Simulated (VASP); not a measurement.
Runs of VASP 6.6.1 on CuS. The structure is that of space group Fm-3m (No. 225), or close to it. The cells are those of the table. 

| task | cell | gap on the mesh (eV) | pressure (GPa) |
| --- | --- | --- | --- |
| single point | a = 3.236 Å, angles 60.0°, 2 atoms | none | 20.4 |
| single point | a = 3.289 Å, angles 60.0°, 2 atoms | none | 10.3 |
| relaxation of cell and atoms | relaxed to 20 GPa from a = 3.451 Å, angles 60.0°, 2 atoms | none | 20.0 |
| single point | a = 3.322 Å, angles 60.0°, 2 atoms | none | (a) |

Alike in all rows: level LDA; potentials or basis VASP PAW LDA potentials, release 64 (Cu, S); no spin polarisation; k mesh 7 × 7 × 7; cutoff (eV) 600; smearing gaussian 0.1 eV.

Fill in the values left out.

(a) 5.4.

Caveats: an odd number of electrons without spin polarisation forces a metal; a magnetic or distorted state may lie lower; the cell stands under pressure (at least some runs); the cell is relaxed towards a set pressure, so the run minimises the enthalpy, not the energy (at least some runs).

A gap of «none» marks levels without a gap at the run's occupations.

Wall-clock times with 2 atoms in the input: LDA single point (3 runs), 7.7 to 17 s each; LDA cell relaxation, 58 s. They ran on one MPI rank of Intel Xeon (Emerald Rapids) or Intel Xeon 8481C. Launch command: `mpirun -np 1 vasp_std > vasp.out`. Each time covers all that its run computed. The hosts were shared, so the times are rough.
